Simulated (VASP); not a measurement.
# ThB (Cmcm) in VASP: a series of runs, part 2 of 3

VASP 6.6.1.

## 3. Single point, LDA

This run uses another cell than the first one, of 19.28 Å³/atom.

Input file INCAR:

```
SYSTEM = ThB
PREC     = Accurate       ! precision mode
ENCUT    = 520            ! plane-wave cutoff, eV
EDIFF    = 1E-7           ! SCF threshold, eV
ISMEAR   = 0              ! smearing method
SIGMA    = 0.05           ! smearing width, eV
LREAL    = .False.        ! projectors in reciprocal space
LASPH    = .True.         ! aspherical terms in the spheres
NELM     = 100            ! most SCF steps
ALGO     = Normal         ! electronic algorithm
ISIF     = 2              ! what is computed and relaxed
LWAVE    = .False.        ! write WAVECAR
LCHARG   = .False.        ! write CHGCAR
GGA      = CA             ! functional
NBANDS   = 23             ! bands
```

Input file KPOINTS:

```
regular mesh
0
Gamma
  10 10 10
  0 0 0
```

Input file POSCAR:

```
ThB
1.0
    1.8242827332     -6.5972592851      0.0000000000
    1.8242827332      6.5972592851      0.0000000000
    0.0000000000      0.0000000000      3.2032439654
Th B
2 2
Direct
    0.8759002179      0.1240997821      0.2500000000
    0.1240997821      0.8759002179      0.7500000000
    0.5259646609      0.4740353391      0.2500000000
    0.4740353391      0.5259646609      0.7500000000
```

Potentials or basis: VASP PAW LDA potentials, release 64 (Th, B).

On the command line:

```console
$ cat potpaw_LDA.64/Th/POTCAR potpaw_LDA.64/B/POTCAR > POTCAR
$ mpirun -np 1 vasp_std > vasp.out
```

OUTCAR:

```text
SYSTEM = ThB
   PREC = Accurate
   ENCUT = 520
   EDIFF = 1E-7
   ISMEAR = 0
   LREAL = .False.
   LASPH = .True.
   NELM = 100
   ISIF = 2
   GGA = CA

 ion  position               nearest neighbor table
   1  0.876  0.124  0.250-   3 2.69   3 2.69   4 2.75   4 2.75   4 2.75   4 2.75   2 3.65   2 3.65

   2  0.124  0.876  0.750-   4 2.69   4 2.69   3 2.75   3 2.75   3 2.75   3 2.75   1 3.65   1 3.65

   3  0.526  0.474  0.250-   4 1.74   4 1.74   1 2.69   1 2.69   2 2.75   2 2.75   2 2.75   2 2.75

   4  0.474  0.526  0.750-   3 1.74   3 1.74   2 2.69   2 2.69   1 2.75   1 2.75   1 2.75   1 2.75

  LATTYP: Found a base centered orthorhombic cell.
 ALAT       =     3.6485654664
 B/A-ratio  =     3.6163579061
 C/A-ratio  =     0.8779461394

  Lattice vectors:

 A1 = (   1.8242827332,  -6.5972592851,   0.0000000000)
 A2 = (   1.8242827332,   6.5972592851,   0.0000000000)
 A3 = (   0.0000000000,   0.0000000000,   3.2032439654)

Analysis of symmetry for initial positions (statically):
=====================================================================
 Subroutine PRICEL returns:
 Original cell was already a primitive cell.

 Routine SETGRP: Setting up the symmetry group for a
 base centered orthorhombic supercell.

 Subroutine GETGRP returns: Found  8 space group operations
 (whereof  4 operations were pure point group operations)
 out of a pool of  8 trial point group operations.

The static configuration has the point symmetry C_2h.
 The point group associated with its full space group is D_2h.

Analysis of symmetry for dynamics (positions and initial velocities):
=====================================================================
 Subroutine PRICEL returns:
 Original cell was already a primitive cell.

 Routine SETGRP: Setting up the symmetry group for a
 base centered orthorhombic supercell.

 Subroutine GETGRP returns: Found  8 space group operations
 (whereof  4 operations were pure point group operations)
 out of a pool of  8 trial point group operations.

The dynamic configuration has the point symmetry C_2h.
 The point group associated with its full space group is D_2h.

 Subroutine INISYM returns: Found  8 space group operations
 (whereof  4 operations are pure point group operations),
 and found     1 'primitive' translations

----------------------------------------------------------------------------------------

                                     Primitive cell

  volume of cell :      77.1038

  direct lattice vectors                    reciprocal lattice vectors
     1.824282733 -6.597259285  0.000000000     0.274080323 -0.075789048  0.000000000
     1.824282733  6.597259285  0.000000000     0.274080323  0.075789048  0.000000000
     0.000000000  0.000000000  3.203243965     0.000000000  0.000000000  0.312183527

  length of vectors
     6.844840215  6.844840215  3.203243965     0.284365967  0.284365967  0.312183527

  position of ions in fractional coordinates (direct lattice)
     0.875900218  0.124099782  0.250000000
     0.124099782  0.875900218  0.750000000
     0.525964661  0.474035339  0.250000000
     0.474035339  0.525964661  0.750000000

  ion indices of the primitive-cell ions
   primitive index   ion index
                 1           1
                 2           2
                 3           3
                 4           4

----------------------------------------------------------------------------------------

 KPOINTS: regular mesh

Automatic generation of k-mesh.
 Grid dimensions read from file:
 generate k-points for:   10   10   10

 Generating k-lattice:

  Cartesian coordinates                     Fractional coordinates (reciprocal lattice)
     0.027408032 -0.007578905  0.000000000     0.100000000 -0.000000000  0.000000000
     0.027408032  0.007578905  0.000000000    -0.000000000  0.100000000  0.000000000
     0.000000000  0.000000000  0.031218353     0.000000000  0.000000000  0.100000000

  Length of vectors
     0.028436597  0.028436597  0.031218353

  Shift w.r.t. Gamma in fractional coordinates (k-lattice)
     0.000000000  0.000000000  0.000000000

 Subroutine IBZKPT returns following result:
 ===========================================

 Found    186 irreducible k-points:

 Following reciprocal coordinates:
            Coordinates               Weight
  0.000000  0.000000  0.000000      1.000000
  0.100000  0.000000  0.000000      4.000000
  0.200000  0.000000  0.000000      4.000000
  0.300000  0.000000  0.000000      4.000000
  0.400000  0.000000  0.000000      4.000000
  0.500000  0.000000  0.000000      2.000000
[... 16 lines left out ...]
  0.300000  0.300000  0.000000      2.000000
  0.400000  0.300000  0.000000      4.000000
 [... further k-points ...]
   k-points           NKPTS =    186   k-points in BZ     NKDIM =    186   number of bands    NBANDS=     23
   number of dos      NEDOS =    301   number of ions     NIONS =      4
   total plane-waves  NPLWV =  69984
   dimension x,y,z NGX =    54 NGY =   54 NGZ =   24
   dimension x,y,z NGXF=   108 NGYF=  108 NGZF=   48
   ions per type =               2   2
   NGX,Y,Z   is equivalent  to a cutoff of  13.12, 13.12, 12.46 a.u.
   NGXF,Y,Z  is equivalent  to a cutoff of  26.23, 26.23, 24.91 a.u.
 SYSTEM =  ThB
   PREC   = accura    normal or accurate (medium, high low for compatibility)
   ISTART =      0    job   : 0-new  1-cont  2-samecut
   ICHARG =      2    charge: 1-file 2-atom 10-const
   ISPIN  =      1    spin polarized calculation?
   LNONCOLLINEAR =      F non collinear calculations
   LSORBIT =      F    spin-orbit coupling
   LASPH  =      T    aspherical Exc in radial PAW
   ENCUT  =  520.0 eV  38.22 Ry    6.18 a.u.  12.73 12.73  5.96*2*pi/ulx,y,z
   NELM   =    100;   NELMIN=  2; NELMDL= -5     # of ELM steps
   EDIFF  = 0.1E-06   stopping-criterion for ELM
   LREAL  =      F    real-space projection
   EDIFFG = 0.1E-05   stopping-criterion for IOM
   NSW    =      0    number of steps for IOM
   IBRION =     -1    ionic relax: 0-MD 1-quasi-New 2-CG
   NFREE  =      0    steps in history (QN), initial steepest desc. (CG)
   ISIF   =      2    stress and relaxation
   ISYM   =      2    0-nonsym 1-usesym 2-fastsym
   POTIM  = 0.5000    time-step for ionic-motion
   TEBEG  =    0.0;   TEEND  =   0.0 temperature during run
   PSTRESS=    0.0 pullay stress
   NELECT =      30.0000    total number of electrons
   NUPDOWN=      -1.0000    fix difference up-down
   EMIN   =  10.00;   EMAX   =-10.00  energy-range for DOS
   EFERMI =   0.00;   METHOD = LEGACY
   ISMEAR =     0;   SIGMA  =   0.05  broadening in eV -4-tet -1-fermi 0-gaus
   EFERMI_NEDOS =   21; number of points for ismear=-14 and -15
   IALGO  =     38    algorithm
   IMIX   =      4    mixing-type and parameters
     AMIX     =   0.40;   BMIX     =  1.00
     AMIX_MAG =   1.60;   BMIX_MAG =  1.00
  volume/ion in A,a.u.               =      19.28       130.08
  Fermi-wavevector in a.u.,A,eV,Ry     =   1.195153  2.258511 19.434421  1.428390
  Thomas-Fermi vector in A             =   2.331125
   LORBIT       =      0    0 simple, 1 ext, 2 COOP (PROOUT), +10 PAW based schemes
   GGA     = CA    functional components
   LHFCALC =     F    Hartree Fock is set to
   AEXX    =    0.0000 exact exchange contribution
   IVDW    =     0    specifies the selected vdW correction
   LEPSILON=     F    determine dielectric tensor
   LRPA    =     F    only Hartree local field effects (RPA)
 non-spin polarized calculation
 Gauss-broadening in eV      SIGMA  =   0.05
  energy-cutoff  :      520.00
  volume of cell :       77.10
 maximum number of plane-waves:      2106
 NGX is ok and might be reduce to    54
   NGX = 25   NGY = 25   NGZ = 11

 number of electron      30.0000001 magnetization

 Free energy of the ion-electron system (eV)
  ---------------------------------------------------
  ext. energy  EPLUGINS =         0.00000000
  ---------------------------------------------------
  free energy    TOTEN  =       -32.44971763 eV

  energy without entropy =      -32.44467818  energy(sigma->0) =      -32.44719791

 E-fermi :   7.3236     XC(G=0): -11.2191

 val. band max:        7.3206891821   @ k =   0.0000   0.0000   0.2000
 cond. band min:       7.3240045535   @ k =   0.3000   0.1000   0.1000
 fundamental gap:      0.0033153714
 Fermi energy:         7.3235535316

 k-point     1 :       0.0000    0.0000    0.0000
  band No.  band energies     occupation
      1     -31.8449      2.00000
      2     -31.7529      2.00000
      3     -10.9525      2.00000
      4      -9.5332      2.00000
      5      -9.4103      2.00000
      6      -9.3552      2.00000
[... 613 lines left out ...]
     22       9.7512      0.00000
     23       9.8722      0.00000

 [... further k-points ...]
[... 5 lines left out ...]
  --------------------------------------------------------------------------------------
  -------------------------------------------------------------------------------------
  Total       -0.0769790     -0.0985863     -0.1429786      0.0000000     -0.0000000      0.0000000
  in kB       -1.5995842     -2.0485739     -2.9710213      0.0000000     -0.0000000      0.0000000
  external PRESSURE =      -2.2063931 kB  Pullay stress =       0.0000000 kB

 VOLUME and BASIS-vectors are now :
 -----------------------------------------------------------------------------
  energy-cutoff  :      520.00
  volume of cell :       77.10
      direct lattice vectors                 reciprocal lattice vectors
     1.824282733 -6.597259285  0.000000000     0.274080323 -0.075789048  0.000000000
     1.824282733  6.597259285  0.000000000     0.274080323  0.075789048  0.000000000
     0.000000000  0.000000000  3.203243965     0.000000000  0.000000000  0.312183527

 POSITION                                       TOTAL-FORCE (eV/Angst)
 -----------------------------------------------------------------------------------
      1.82428     -4.95982      0.80081         0.000000      0.023854     -0.000000
      1.82428      4.95982      2.40243         0.000000     -0.023854      0.000000
      1.82428     -0.34259      0.80081         0.000000      0.000205      0.000000
      1.82428      0.34259      2.40243         0.000000     -0.000205      0.000000
 -----------------------------------------------------------------------------------
    total drift:                               -0.000000     -0.000000     -0.000000

  FREE ENERGIE OF THE ION-ELECTRON SYSTEM (eV)
  ---------------------------------------------------
  free  energy   TOTEN  =       -32.4497176342 eV

  energy  without entropy=      -32.4446781798  energy(sigma->0) =      -32.44719791
```

Wall time 11 min (1 thread of Intel Xeon Platinum 8259CL at 2.50GHz (Skylake/Cascade Lake), shared host); peak memory 0.47 GiB.

What came out:

```yaml
Free_energy: -32.4497 eV
Pressure: -0.2 GPa
Largest_force: 0.024 eV/Å
Band_gap_on_the_k_mesh: zero (bands 15 and 16 overlap by 1.95 eV)
```

Forces in eV/Å, atoms in the order of the input:
```
Th   0.000  0.024  0.000
Th   0.000 -0.024  0.000
B    0.000  0.000  0.000
B    0.000  0.000  0.000
```

Caveat: spin-orbit coupling is left out, which moves the levels of the heavy elements.

(Continued in part 3 of 3.)

The gap in the log of VASP goes by the Fermi energy; the results here count the filled bands.